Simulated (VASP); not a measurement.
# MgZn2TeSe2 (I-4m2) in VASP: single point with PBE

Aim: the single point of MgZn2TeSe2 with PBE.

Program: VASP 6.6.1. These are calculated values, not measurements. Logs are shortened: lines on timing, memory, paths and dates and some standing lists are left out, and cuts for length are marked.

## Step 1: The cell of the first run

The structure is tetragonal, space group I-4m2 (No. 119). The conventional cell has a = 4.245 Å, b = 4.245 Å, c = 17.748 Å, α = 90.00°, β = 90.00°, γ = 90.00°. Within 3.4 Å of Mg (site symmetry -4m2) lie 4 Se at 2.58 Å. Within 3.3 Å of Zn (site symmetry 2mm) lie 2 Se at 2.52 Å and 2 Te at 2.65 Å. Within 3.5 Å of Te (site symmetry -4m2) lie 4 Zn at 2.65 Å. Within 3.3 Å of Se (site symmetry 2mm) lie 2 Zn at 2.52 Å and 2 Mg at 2.58 Å.

## Step 2: Single point, PBE

INCAR reads:

```
PREC     = Accurate       # precision mode
ENCUT    = 600            # plane-wave cutoff, eV
EDIFF    = 1E-6           # SCF threshold, eV
ISMEAR   = 0              # smearing method
SIGMA    = 0.15           # smearing width, eV
LREAL    = F              # projectors in reciprocal space
LASPH    = T              # aspherical terms in the spheres
NELM     = 120            # most SCF steps
ALGO     = Normal         # electronic algorithm
ISIF     = 2              # what is computed and relaxed
LWAVE    = F              # write WAVECAR
LCHARG   = F              # write CHGCAR
GGA      = PE             # functional
NBANDS   = 31             # bands
GGA_COMPAT= F
```

KPOINTS reads:

```
Automatic mesh
0
Gamma
  4 4 4
```

POSCAR reads:

```
MgZn2TeSe2
1.0
   -2.1222855884      2.1222855884      8.8741530283
    2.1222855884     -2.1222855884      8.8741530283
    2.1222855884      2.1222855884     -8.8741530283
Mg Zn Te Se
1 2 1 2
Direct
    0.0000000000      0.0000000000      0.0000000000
    0.6601947031      0.6601947031      0.0000000000
    0.3398052969      0.3398052969      0.0000000000
    0.2500000000      0.7500000000      0.5000000000
    0.5831387159      0.0831387159      0.5000000000
    0.9168612841      0.4168612841      0.5000000000
```

Potentials or basis: VASP PAW PBE potentials, release 64 (Mg, Zn, Te, Se).

Launch:

```sh
$ cat potpaw_PBE.64/Mg/POTCAR potpaw_PBE.64/Zn/POTCAR potpaw_PBE.64/Te/POTCAR potpaw_PBE.64/Se/POTCAR > POTCAR
$ mpirun -np 1 vasp_std > vasp.out
```

OUTCAR:

```text
PREC = Accurate
   ENCUT = 600
   EDIFF = 1E-6
   ISMEAR = 0
   LREAL = F
   LASPH = T
   NELM = 120
   ISIF = 2
   GGA = PE

 ion  position               nearest neighbor table
   1  0.000  0.000  0.000-   5 2.58   6 2.58   5 2.58   6 2.58
   2  0.660  0.660  0.000-   5 2.52   5 2.52   4 2.65   4 2.65
   3  0.340  0.340  0.000-   6 2.52   6 2.52   4 2.65   4 2.65
   4  0.250  0.750  0.500-   3 2.65   2 2.65   3 2.65   2 2.65
   5  0.583  0.083  0.500-   2 2.52   2 2.52   1 2.58   1 2.58
   6  0.917  0.417  0.500-   3 2.52   3 2.52   1 2.58   1 2.58

  LATTYP: Found a body centered tetragonal cell.
 ALAT       =     4.2445711768
 C/A-ratio  =     4.1814132258

  Lattice vectors:

 A1 = (  -2.1222855884,   2.1222855884,   8.8741530283)
 A2 = (   2.1222855884,  -2.1222855884,   8.8741530283)
 A3 = (   2.1222855884,   2.1222855884,  -8.8741530283)

Analysis of symmetry for initial positions (statically):
=====================================================================
 Subroutine PRICEL returns:
 Original cell was already a primitive cell.

 Routine SETGRP: Setting up the symmetry group for a
 body centered tetragonal supercell.

 Subroutine GETGRP returns: Found  8 space group operations
 (whereof  8 operations were pure point group operations)
 out of a pool of 16 trial point group operations.

The static configuration has the point symmetry D_2d.

Analysis of symmetry for dynamics (positions and initial velocities):
=====================================================================
 Subroutine PRICEL returns:
 Original cell was already a primitive cell.

 Routine SETGRP: Setting up the symmetry group for a
 body centered tetragonal supercell.

 Subroutine GETGRP returns: Found  8 space group operations
 (whereof  8 operations were pure point group operations)
 out of a pool of 16 trial point group operations.

The dynamic configuration has the point symmetry D_2d.

 Subroutine INISYM returns: Found  8 space group operations
 (whereof  8 operations are pure point group operations),
 and found     1 'primitive' translations

----------------------------------------------------------------------------------------

                                     Primitive cell

  volume of cell :     159.8802

  direct lattice vectors                    reciprocal lattice vectors
    -2.122285588  2.122285588  8.874153028     0.000000000  0.235595060  0.056343405
[... 85 lines left out ...]
   NSW    =      0    number of steps for IOM
   IBRION =     -1    ionic relax: 0-MD 1-quasi-New 2-CG
   NFREE  =      0    steps in history (QN), initial steepest desc. (CG)
   ISIF   =      2    stress and relaxation
   ISYM   =      2    0-nonsym 1-usesym 2-fastsym
   POTIM  = 0.5000    time-step for ionic-motion
   TEBEG  =    0.0;   TEEND  =   0.0 temperature during run
   PSTRESS=    0.0 pullay stress
   NELECT =      44.0000    total number of electrons
   NUPDOWN=      -1.0000    fix difference up-down
   EMIN   =  10.00;   EMAX   =-10.00  energy-range for DOS
   EFERMI =   0.00;   METHOD = LEGACY
   ISMEAR =     0;   SIGMA  =   0.15  broadening in eV -4-tet -1-fermi 0-gaus
   EFERMI_NEDOS =   21; number of points for ismear=-14 and -15
   IALGO  =     38    algorithm
   IMIX   =      4    mixing-type and parameters
     AMIX     =   0.40;   BMIX     =  1.00
     AMIX_MAG =   1.60;   BMIX_MAG =  1.00
  volume/ion in A,a.u.               =      26.65       179.82
  Fermi-wavevector in a.u.,A,eV,Ry     =   1.064864  2.012301 15.428131  1.133936
  Thomas-Fermi vector in A             =   2.200397
   LORBIT       =      0    0 simple, 1 ext, 2 COOP (PROOUT), +10 PAW based schemes
   GGA     = PE    functional components
   LHFCALC =     F    Hartree Fock is set to
   AEXX    =    0.0000 exact exchange contribution
   IVDW    =     0    specifies the selected vdW correction
   LEPSILON=     F    determine dielectric tensor
   LRPA    =     F    only Hartree local field effects (RPA)
 non-spin polarized calculation
 Gauss-broadening in eV      SIGMA  =   0.15
  energy-cutoff  :      600.00
  volume of cell :      159.88
 maximum number of plane-waves:      5362
 NGX is ok and might be reduce to    80

 number of electron      44.0000000 magnetization

 Free energy of the ion-electron system (eV)
  ---------------------------------------------------
  ext. energy  EPLUGINS =         0.00000000
  ---------------------------------------------------
  free energy    TOTEN  =       -18.56624539 eV

  energy without entropy =      -18.56624539  energy(sigma->0) =      -18.56624539

 E-fermi :   2.3890     XC(G=0):  -8.6644

 val. band max:        1.7998958552   @ k =   0.0000   0.0000   0.0000
 cond. band min:       2.9649946759   @ k =   0.0000   0.0000   0.0000
 fundamental gap:      1.1650988206
 Fermi energy:         2.3890380230

 k-point     1 :       0.0000    0.0000    0.0000
  band No.  band energies     occupation
      1     -10.7215      2.00000
      2     -10.3270      2.00000
      3      -8.8576      2.00000
      4      -4.6261      2.00000
      5      -4.6261      2.00000
      6      -4.6259      2.00000
[... 431 lines left out ...]
     30       7.9069      0.00000
     31       8.7187      0.00000

------------------------ aborting loop because EDIFF is reached ----------------------------------------

  FORCE on cell =-STRESS in cart. coord.  units (eV):
  Direction    XX          YY          ZZ          XY          YZ          ZX
  --------------------------------------------------------------------------------------
  -------------------------------------------------------------------------------------
  Total        0.1338153      0.1338153      0.0278895      0.0000000      0.0000000      0.0000000
  in kB        1.3409785      1.3409785      0.2794836      0.0000000      0.0000000      0.0000000
  external PRESSURE =       0.9871469 kB  Pullay stress =       0.0000000 kB

 VOLUME and BASIS-vectors are now :
 -----------------------------------------------------------------------------
  energy-cutoff  :      600.00
  volume of cell :      159.88
      direct lattice vectors                 reciprocal lattice vectors
    -2.122285588  2.122285588  8.874153028     0.000000000  0.235595060  0.056343405
     2.122285588 -2.122285588  8.874153028     0.235595060  0.000000000  0.056343405
     2.122285588  2.122285588 -8.874153028     0.235595060  0.235595060  0.000000000

 POSITION                                       TOTAL-FORCE (eV/Angst)
 -----------------------------------------------------------------------------------
      0.00000      0.00000      0.00000        -0.000000      0.000000     -0.000000
      0.00000      0.00000     11.71734         0.000000     -0.000000      0.072819
      0.00000      0.00000      6.03097         0.000000     -0.000000     -0.072819
      2.12229      0.00000      4.43708        -0.000000      0.000000     -0.000000
      0.00000      2.12229      1.47557        -0.000000      0.000000      0.047321
      0.00000      2.12229      7.39858        -0.000000      0.000000     -0.047321
 -----------------------------------------------------------------------------------
    total drift:                                0.000000     -0.000000     -0.000000

  FREE ENERGIE OF THE ION-ELECTRON SYSTEM (eV)
  ---------------------------------------------------
  free  energy   TOTEN  =       -18.5662453866 eV

  energy  without entropy=      -18.5662453855  energy(sigma->0) =      -18.56624539
```

OSZICAR:

```text
N       E                     dE             d eps       ncg     rms          rms(c)
DAV:   1     0.302028290255E+03    0.30203E+03   -0.20591E+04   806   0.155E+03
DAV:   2     0.137370183392E+02   -0.28829E+03   -0.27407E+03   835   0.338E+02
DAV:   3    -0.184913593025E+02   -0.32228E+02   -0.31792E+02   955   0.109E+02
DAV:   4    -0.194395424414E+02   -0.94818E+00   -0.94673E+00   956   0.189E+01
DAV:   5    -0.194518687539E+02   -0.12326E-01   -0.12326E-01  1067   0.197E+00    0.673E+00
DAV:   6    -0.185893389927E+02    0.86253E+00   -0.18592E+00  1202   0.283E+01    0.521E+00
DAV:   7    -0.185586903103E+02    0.30649E-01   -0.11376E+00   925   0.548E+00    0.214E+00
DAV:   8    -0.185631392457E+02   -0.44489E-02   -0.29366E-02   918   0.146E+00    0.704E-01
DAV:   9    -0.185656059369E+02   -0.24667E-02   -0.83563E-03   956   0.919E-01    0.159E-01
DAV:  10    -0.185658847030E+02   -0.27877E-03   -0.87900E-04   992   0.361E-01    0.746E-02
DAV:  11    -0.185661670386E+02   -0.28234E-03   -0.33989E-04   949   0.124E-01    0.283E-02
DAV:  12    -0.185662341406E+02   -0.67102E-04   -0.65489E-05   947   0.388E-02    0.105E-02
DAV:  13    -0.185662433924E+02   -0.92518E-05   -0.11000E-05   934   0.218E-02    0.443E-03
DAV:  14    -0.185662452334E+02   -0.18411E-05   -0.43292E-06   830   0.151E-02    0.284E-03
DAV:  15    -0.185662453866E+02   -0.15315E-06   -0.61159E-07   691   0.797E-03
   1 F= -.18566245E+02 E0= -.18566245E+02  d E =-.106099E-08
```

It took 5.5 min on 1 thread of Intel Xeon 8481C, shared host; peak memory 0.96 GiB.

Results:

| Quantity | Value |
| --- | --- |
| Free energy | -18.5662 eV |
| Pressure | 0.1 GPa |
| Largest force | 0.073 eV/Å |
| Band gap on the k mesh | 1.17 eV |

Forces on the atoms (eV/Å):
```
Mg   0.000  0.000  0.000
Zn   0.000  0.000  0.073
Zn   0.000  0.000 -0.073
Te   0.000  0.000  0.000
Se   0.000  0.000  0.047
Se   0.000  0.000 -0.047
```

Levels at points of the mesh, in eV from the valence-band top:
```tsv
k point	band 19	band 20	band 21	band 22	band 23	band 24	band 25	band 26
(0.00, 0.00, 0.00)	-1.63	-0.19	0.00	0.00	1.17	3.12	3.38	3.64
(0.50, 0.00, 0.00)	-1.25	-1.23	-0.80	-0.23	2.27	3.40	4.12	5.28
(0.50, 0.50, 0.00)	-2.25	-2.17	-1.86	-1.84	2.78	3.16	4.13	4.15
(0.50, 0.50, 0.50)	-1.23	-1.23	-0.21	-0.21	2.51	2.92	3.14	3.46
```

Caveat: spin-orbit coupling is left out, which moves the levels of the heavy elements.
